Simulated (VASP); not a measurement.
Here is a VASP 6.6.1 calculation.

INCAR

```
PREC = Accurate
ENCUT = 600
EDIFF = 1E-6
ISMEAR = 0
SIGMA = 0.1
LREAL = False
LASPH = True
NELM = 60
ALGO = Normal
ISIF = 3
LWAVE = False
LCHARG = False
GGA = PE
IBRION = 2
NSW = 90
EDIFFG = -0.04
```

KPOINTS

```
regular mesh
0
Gamma
  4 4 4
```

POSCAR

```
ScSi3C4
1.0
    4.9162843600      0.0000000000      0.0000000000
    0.0000000000      4.9162843600      0.0000000000
    0.0000000000      0.0000000000      4.9162843600
Sc Si C
1 3 4
Direct
    0.0000000000      0.0000000000      0.0000000000
    0.0000000000      0.5000000000      0.5000000000
    0.5000000000      0.0000000000      0.5000000000
    0.5000000000      0.5000000000      0.0000000000
    0.2626802000      0.2626802000      0.2626802000
    0.7373198000      0.7373198000      0.2626802000
    0.2626802000      0.7373198000      0.7373198000
    0.7373198000      0.2626802000      0.7373198000
```

Potentials or basis: VASP PAW PBE potentials, release 64 (Sc_sv, Si, C).

The run is started by

```console
$ cat potpaw_PBE.64/Sc_sv/POTCAR potpaw_PBE.64/Si/POTCAR potpaw_PBE.64/C/POTCAR > POTCAR
$ mpirun -np 1 vasp_std > vasp.out
```

**Question.** Predict the relaxed cell.

**Answer.** a = 4.545 Å, b = 4.545 Å, c = 4.545 Å, α = 90.00°, β = 90.00°, γ = 90.00°.

**Question.** Estimate the relaxed volume.

**Answer.** 11.73 Å³/atom.

**Question.** What does it give for the space group after relaxing (to 0.1 Å)?

**Answer.** P-43m (No. 215).

**Question.** Estimate the band gap on the k mesh.

**Answer.** Zero (an odd number of electrons rules out a gap without spin polarisation).

Final structure:
```cif
data_structure
_symmetry_space_group_name_H-M 'P 1'
_symmetry_Int_Tables_number 1
_cell_length_a 4.5446
_cell_length_b 4.5446
_cell_length_c 4.5446
_cell_angle_alpha 90.000
_cell_angle_beta 90.000
_cell_angle_gamma 90.000
_cell_volume 93.86
loop_
_atom_site_label
_atom_site_type_symbol
_atom_site_fract_x
_atom_site_fract_y
_atom_site_fract_z
_atom_site_occupancy
Sc1 Sc 0.00000 0.00000 0.00000 1
Si1 Si 0.00000 0.50000 0.50000 1
Si2 Si 0.50000 0.00000 0.50000 1
Si3 Si 0.50000 0.50000 0.00000 1
C1 C 0.27124 0.27124 0.27124 1
C2 C 0.72876 0.72876 0.27124 1
C3 C 0.27124 0.72876 0.72876 1
C4 C 0.72876 0.27124 0.72876 1
```

Caveat: the volume moved by over 15 % at a fixed basis, so the end points are rough; an odd number of electrons without spin polarisation forces a metal; a magnetic or distorted state may lie lower.

The PBE cell relaxation behind this (8 atoms in its input) took 88 s on one MPI rank of Intel Xeon 6975P-C (Granite Rapids). The host was shared with other jobs.
